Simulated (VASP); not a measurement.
# Si (Fd-3m) in VASP: notebook

Aim: see how the results for Si move with the level of theory and the settings. Levels: LDA, PBE. Tasks: electric field gradients.

Program: VASP 6.6.1. These are calculated values, not measurements. Logs are shortened: lines on timing, memory, paths and dates and some standing lists are left out, and cuts for length are marked.

## (1) The cell of the first run

Symmetry: Fd-3m, No. 227, cubic system. The conventional cell has a = 5.431 Å, b = 5.431 Å, c = 5.431 Å, α = 90.00°, β = 90.00°, γ = 90.00°. Within 3.1 Å of Si (site symmetry -43m) lie 4 Si at 2.35 Å.

## (2) Electric field gradients, LDA

Input file INCAR:

```
SYSTEM = Si
ALGO     = Normal         ! electronic algorithm
EDIFF    = 1E-8           ! SCF threshold, eV
ENCUT    = 400            ! plane-wave cutoff, eV
GGA_COMPAT= .FALSE.      
ISIF     = 2              ! what is computed and relaxed
ISMEAR   = 0              ! smearing method
LASPH    = .TRUE.         ! aspherical terms in the spheres
LCHARG   = .FALSE.        ! write CHGCAR
LEFG     = .TRUE.       
LREAL    = .FALSE.        ! projectors in reciprocal space
LWAVE    = .FALSE.        ! write WAVECAR
NBANDS   = 11             ! bands
NELM     = 120            ! most SCF steps
PREC     = Accurate       ! precision mode
SIGMA    = 0.01           ! smearing width, eV
```

Input file KPOINTS:

```
k-points
0
G
  12 12 12
  0 0 0
```

Input file POSCAR:

```
Si
1.0
    0.0000000000      2.7155000000      2.7155000000
    2.7155000000      0.0000000000      2.7155000000
    2.7155000000      2.7155000000      0.0000000000
Si
2
Direct
    0.0000000000      0.0000000000      0.0000000000
    0.2500000000      0.2500000000      0.2500000000
```

Potentials or basis: VASP PAW LDA potentials, release 64 (Si).

Command:

```sh
cat potpaw_LDA.64/Si/POTCAR > POTCAR
mpirun -np 1 vasp_std > vasp.out
```

OUTCAR:

```text
SYSTEM = Si
   EDIFF = 1E-8
   ENCUT = 400
   ISIF = 2
   ISMEAR = 0
   LASPH = .TRUE.
   LREAL = .FALSE.
   NELM = 120
   PREC = Accurate

 ion  position               nearest neighbor table
   1  0.000  0.000  0.000-   2 2.35   2 2.35   2 2.35   2 2.35
   2  0.250  0.250  0.250-   1 2.35   1 2.35   1 2.35   1 2.35

  LATTYP: Found a face centered cubic cell.
 ALAT       =     5.4310000000

  Lattice vectors:

 A1 = (   0.0000000000,   2.7155000000,   2.7155000000)
 A2 = (   2.7155000000,   0.0000000000,   2.7155000000)
 A3 = (   2.7155000000,   2.7155000000,   0.0000000000)

Analysis of symmetry for initial positions (statically):
=====================================================================
 Subroutine PRICEL returns:
 Original cell was already a primitive cell.

 Routine SETGRP: Setting up the symmetry group for a
 face centered cubic supercell.

 Subroutine GETGRP returns: Found 48 space group operations
 (whereof 24 operations were pure point group operations)
 out of a pool of 48 trial point group operations.

The static configuration has the point symmetry T_d .
 The point group associated with its full space group is O_h .

Analysis of symmetry for dynamics (positions and initial velocities):
=====================================================================
 Subroutine PRICEL returns:
 Original cell was already a primitive cell.

 Routine SETGRP: Setting up the symmetry group for a
 face centered cubic supercell.

 Subroutine GETGRP returns: Found 48 space group operations
 (whereof 24 operations were pure point group operations)
 out of a pool of 48 trial point group operations.

The dynamic configuration has the point symmetry T_d .
 The point group associated with its full space group is O_h .

 Subroutine INISYM returns: Found 48 space group operations
 (whereof 24 operations are pure point group operations),
 and found     1 'primitive' translations

----------------------------------------------------------------------------------------

                                     Primitive cell

  volume of cell :      40.0479

  direct lattice vectors                    reciprocal lattice vectors
     0.000000000  2.715500000  2.715500000    -0.184128153  0.184128153  0.184128153
[... 137 lines left out ...]
 val. band max:        5.7681293384   @ k =   0.0000   0.0000   0.0000
 cond. band min:       6.2379365299   @ k =   0.4167   0.4167   0.0000
 fundamental gap:      0.4698071914
 Fermi energy:         5.8490020652

 k-point     1 :       0.0000    0.0000    0.0000
  band No.  band energies     occupation
      1      -6.1880      2.00000
      2       5.7681      2.00000
      3       5.7681      2.00000
      4       5.7681      2.00000
      5       8.2924      0.00000
      6       8.2924      0.00000
      7       8.2924      0.00000
      8       8.9751      0.00000
      9      13.4448      0.00000
     10      13.4980      0.00000
     11      13.4980      0.00000
[... 309 lines left out ...]
 k-point    24 :      -0.4167    0.1667    0.0000
  band No.  band energies     occupation
      1      -3.5773      2.00000
      2      -1.0119      2.00000
      3       2.7590      2.00000
      4       4.1774      2.00000
      5       7.8674      0.00000
      6       9.7488      0.00000
      7      10.1153      0.00000
      8      13.6371      0.00000
      9      14.1854      0.00000
     10      14.5044      0.00000
     11      16.7831      0.00000

 [... further k-points ...]

------------------------ aborting loop because EDIFF is reached ----------------------------------------

  FORCE on cell =-STRESS in cart. coord.  units (eV):
  Direction    XX          YY          ZZ          XY          YZ          ZX
  --------------------------------------------------------------------------------------
  -------------------------------------------------------------------------------------
  Total       -0.3658273     -0.3658273     -0.3658273     -0.0000000      0.0000000     -0.0000000
  in kB      -14.6354917    -14.6354917    -14.6354917     -0.0000000      0.0000000     -0.0000000
  external PRESSURE =     -14.6354917 kB  Pullay stress =       0.0000000 kB

 VOLUME and BASIS-vectors are now :
 -----------------------------------------------------------------------------
  energy-cutoff  :      400.00
  volume of cell :       40.05
      direct lattice vectors                 reciprocal lattice vectors
     0.000000000  2.715500000  2.715500000    -0.184128153  0.184128153  0.184128153
     2.715500000  0.000000000  2.715500000     0.184128153 -0.184128153  0.184128153
     2.715500000  2.715500000  0.000000000     0.184128153  0.184128153 -0.184128153

 POSITION                                       TOTAL-FORCE (eV/Angst)
 -----------------------------------------------------------------------------------
      0.00000      0.00000      0.00000        -0.000000      0.000000      0.000000
      1.35775      1.35775      1.35775         0.000000     -0.000000     -0.000000
 -----------------------------------------------------------------------------------
    total drift:                                0.000000      0.000000     -0.000000

  FREE ENERGIE OF THE ION-ELECTRON SYSTEM (eV)
  ---------------------------------------------------
  free  energy   TOTEN  =       -11.9165142701 eV

  energy  without entropy=      -11.9165142701  energy(sigma->0) =      -11.91651427

 Electric field gradients (V/A^2)
---------------------------------------------------------------------
 ion       V_xx      V_yy      V_zz      V_xy      V_xz      V_yz
---------------------------------------------------------------------
   1       0.000     0.000     0.000    -0.000    -0.000    -0.000
   2       0.000    -0.000    -0.000    -0.000    -0.000    -0.000
---------------------------------------------------------------------

 Electric field gradients after diagonalization (V/A^2)
 (convention: |V_zz| > |V_xx| > |V_yy|)
----------------------------------------------------------------------
 ion       V_xx      V_yy      V_zz     asymmetry (V_yy - V_xx)/ V_zz
----------------------------------------------------------------------
   1       0.000     0.000    -0.000       0.000
   2       0.000     0.000    -0.000       0.000
----------------------------------------------------------------------

           NMR quadrupolar parameters

 Cq : quadrupolar parameter    Cq=e*Q*V_zz/h
 eta: asymmetry parameters     (V_yy - V_xx)/ V_zz
 Q  : nuclear electric quadrupole moment in mb (millibarn)
----------------------------------------------------------------------
 ion       Cq(MHz)       eta       Q (mb)
----------------------------------------------------------------------
   1      -0.000       0.000       1.000
   2      -0.000       0.000       1.000
----------------------------------------------------------------------
```

It took 19 s on 1 thread of Intel Xeon 8481C, shared host; peak memory 0.14 GiB.

What came out:

```yaml
Free_energy: -11.9165 eV
Pressure: -1.5 GPa
Band_gap_on_the_k_mesh: 0.47 eV (least direct gap 2.52 eV)
Largest_electric_field_gradient_by_atom: under 0.05 V/Å² on every atom
```

A k mesh can miss the band edges.

## (3) Electric field gradients, PBE

Input file INCAR:

```
PREC = Accurate
ENCUT = 400
EDIFF = 1E-8
ISMEAR = 0
SIGMA = 0.01
LREAL = F
LASPH = T
NELM = 120
ALGO = Normal
ISIF = 2
LWAVE = F
LCHARG = F
GGA = PE
LEFG = T
NBANDS = 11
GGA_COMPAT = F
```

Input file KPOINTS:

```
Automatic mesh
0
Gamma
  12 12 12
```

POSCAR is that of step 2.

Potentials or basis: VASP PAW PBE potentials, release 64 (Si).

Command:

```sh
cat potpaw_PBE.64/Si/POTCAR > POTCAR
mpirun -np 1 vasp_std > vasp.out
```

OUTCAR:

```text
PREC = Accurate
   ENCUT = 400
   EDIFF = 1E-8
   ISMEAR = 0
   LREAL = F
   LASPH = T
   NELM = 120
   ISIF = 2
   GGA = PE

 ion  position               nearest neighbor table
   1  0.000  0.000  0.000-   2 2.35   2 2.35   2 2.35   2 2.35
   2  0.250  0.250  0.250-   1 2.35   1 2.35   1 2.35   1 2.35

  LATTYP: Found a face centered cubic cell.
 ALAT       =     5.4310000000

  Lattice vectors:

 A1 = (   0.0000000000,   2.7155000000,   2.7155000000)
 A2 = (   2.7155000000,   0.0000000000,   2.7155000000)
 A3 = (   2.7155000000,   2.7155000000,   0.0000000000)

[... 549 lines left out ...]
  ---------------------------------------------------
  free  energy   TOTEN  =       -10.8445638168 eV

  energy  without entropy=      -10.8445638168  energy(sigma->0) =      -10.84456382

 Electric field gradients (V/A^2)
---------------------------------------------------------------------
 ion       V_xx      V_yy      V_zz      V_xy      V_xz      V_yz
---------------------------------------------------------------------
   1       0.000     0.000    -0.000    -0.000    -0.000    -0.000
   2       0.000     0.000    -0.000    -0.000    -0.000    -0.000
---------------------------------------------------------------------

 Electric field gradients after diagonalization (V/A^2)
 (convention: |V_zz| > |V_xx| > |V_yy|)
----------------------------------------------------------------------
 ion       V_xx      V_yy      V_zz     asymmetry (V_yy - V_xx)/ V_zz
----------------------------------------------------------------------
   1       0.000     0.000    -0.000       0.000
   2       0.000     0.000    -0.000       0.000
----------------------------------------------------------------------

           NMR quadrupolar parameters

 Cq : quadrupolar parameter    Cq=e*Q*V_zz/h
 eta: asymmetry parameters     (V_yy - V_xx)/ V_zz
 Q  : nuclear electric quadrupole moment in mb (millibarn)
----------------------------------------------------------------------
 ion       Cq(MHz)       eta       Q (mb)
----------------------------------------------------------------------
   1      -0.000       0.000       1.000
   2      -0.000       0.000       1.000
----------------------------------------------------------------------
```

OSZICAR:

```text
N       E                     dE             d eps       ncg     rms          rms(c)
DAV:   1     0.423325794580E+01    0.42333E+01   -0.27239E+03  1584   0.451E+02
DAV:   2    -0.105440185674E+02   -0.14777E+02   -0.14012E+02  2123   0.758E+01
DAV:   3    -0.110211703962E+02   -0.47715E+00   -0.47611E+00  2060   0.114E+01
DAV:   4    -0.110244552278E+02   -0.32848E-02   -0.32844E-02  1885   0.120E+00
DAV:   5    -0.110244873345E+02   -0.32107E-04   -0.32106E-04  2013   0.107E-01    0.487E+00
DAV:   6    -0.108999214553E+02    0.12457E+00   -0.70999E-02  1782   0.109E+00    0.297E+00
DAV:   7    -0.108430873854E+02    0.56834E-01   -0.13678E-01  1829   0.162E+00    0.184E-01
DAV:   8    -0.108443348003E+02   -0.12474E-02   -0.60031E-03  1799   0.415E-01    0.810E-02
DAV:   9    -0.108445378230E+02   -0.20302E-03   -0.19192E-04  2016   0.838E-02    0.599E-02
DAV:  10    -0.108445631010E+02   -0.25278E-04   -0.21963E-05  1883   0.267E-02    0.592E-03
DAV:  11    -0.108445636268E+02   -0.52583E-06   -0.20314E-06  1938   0.735E-03    0.330E-03
DAV:  12    -0.108445637632E+02   -0.13635E-06   -0.44776E-07  1806   0.417E-03    0.223E-03
DAV:  13    -0.108445638102E+02   -0.47024E-07   -0.50820E-09  1936   0.464E-04    0.236E-04
DAV:  14    -0.108445638168E+02   -0.66336E-08   -0.46072E-10  1035   0.143E-04
   1 F= -.10844564E+02 E0= -.10844564E+02  d E =-.207972E-21
```

Run time: 22 s. Hardware: 1 thread of Intel Xeon 8481C, shared host; peak memory 0.15 GiB.

Results:

* Free energy: -10.8446 eV
* Pressure: 1.9 GPa
* Band gap on the k mesh: 0.57 eV (least direct gap 2.57 eV)
* Largest electric field gradient by atom: under 0.05 V/Å² on every atom

Levels at points of the mesh, in eV from the valence-band top:
```csv
k point,band 2,band 3,band 4,band 5,band 6,band 7
"(0.00, 0.00, 0.00)",0.00,0.00,0.00,2.57,2.57,2.57
"(0.50, 0.00, 0.00)",-6.96,-1.20,-1.20,1.54,3.34,3.34
"(0.50, 0.50, 0.00)",-7.81,-2.85,-2.85,0.71,0.71,10.11
```
